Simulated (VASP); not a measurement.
## Si11Pd10Au3: single point with PBE

The system is Si11Pd10Au3.

```
Si Pd Au
1.0
     7.23620    0.00026   -0.08744
     0.00026    7.07583    0.06643
    -0.08744    0.06643    7.52199
Si Pd Au
11 10 3
Direct
  0.27340 0.96499 0.71145
  0.30703 0.65664 0.98654
  0.84601 0.08846 0.63338
  0.71464 0.39644 0.65989
  0.28042 0.47539 0.35897
  0.68297 0.98786 0.95948
  0.91493 0.75184 0.63937
  0.21285 0.30779 0.65031
  0.99101 0.73406 0.08011
  0.98113 0.45131 0.91200
  0.64689 0.66940 0.81901
  0.36651 0.59354 0.69523
  0.81760 0.91960 0.26001
  0.01862 0.03634 0.91843
  0.07731 0.17696 0.37180
  0.76287 0.25169 0.08219
  0.59985 0.20905 0.41189
  0.51585 0.19063 0.77816
  0.56189 0.89366 0.57356
  0.20288 0.82197 0.43757
  0.91061 0.51533 0.41365
  0.39337 0.96358 0.14923
  0.59321 0.61046 0.15661
  0.28771 0.34787 0.04087
```

```yaml
Program: VASP 6.6.1
Task: single point
Functional: PBE
Potentials_or_basis: VASP PAW PBE potentials, release 64 (Si, Pd, Au)
Cutoff: 520 eV
k_mesh: 3 × 3 × 3
Occupations: fermi-dirac, width 0.1534 eV
Spin: no spin polarisation
```

* Pressure: 5.0 GPa
* Largest force: 3.429 eV/Å
* Band gap on the k mesh: zero (an odd number of electrons rules out a gap without spin polarisation)

Forces in eV/Å, atoms in the order of the input:
```
Si  -0.733 -0.658 -0.161
Si  -0.443  3.057  0.509
Si   0.493 -0.072 -1.193
Si   1.499  1.470 -1.297
Si  -0.129  0.150  0.103
Si   0.031 -2.606  0.277
Si   0.564 -0.209 -0.656
Si  -1.402 -0.927 -0.491
Si   0.417 -0.102  0.559
Si  -0.637 -0.613 -0.465
Si   0.985  0.963  1.088
Pd  -0.656 -0.343 -1.116
Pd   0.096 -0.603  0.856
Pd   0.906  0.099 -0.057
Pd   0.415  0.420  0.261
Pd   0.325  2.781  1.078
Pd  -0.110  1.770 -0.812
Pd  -1.712  0.656  0.950
Pd   0.558 -1.516 -0.580
Pd  -0.943 -1.135 -0.544
Pd  -0.258  0.689 -0.551
Au  -0.056  0.514  0.100
Au   0.673 -0.596  0.891
Au   0.119 -3.190  1.252
```

Stress tensor (GPa, compression positive):
```
 3.13  0.85  0.54
 0.85  9.83 -0.04
 0.54 -0.04  1.98
```

Levels at points of the mesh, in eV from the Fermi level:
| k point | band 84 | band 85 | band 86 | band 87 | band 88 | band 89 | band 90 | band 91 | band 92 | band 93 |
| --- | --- | --- | --- | --- | --- | --- | --- | --- | --- | --- |
| (0.00, 0.00, 0.00) | -0.89 | -0.76 | -0.50 | -0.27 | -0.10 | 0.10 | 0.29 | 0.47 | 0.62 | 0.85 |

It took 27 min on 1 thread of Intel Xeon 8481C (shared host), peak memory 0.63 GiB.

Caveat: the atoms stand as in a frame of molecular dynamics; spin-orbit coupling is left out, which moves the levels of the heavy elements; an odd number of electrons without spin polarisation forces a metal; a magnetic or distorted state may lie lower.
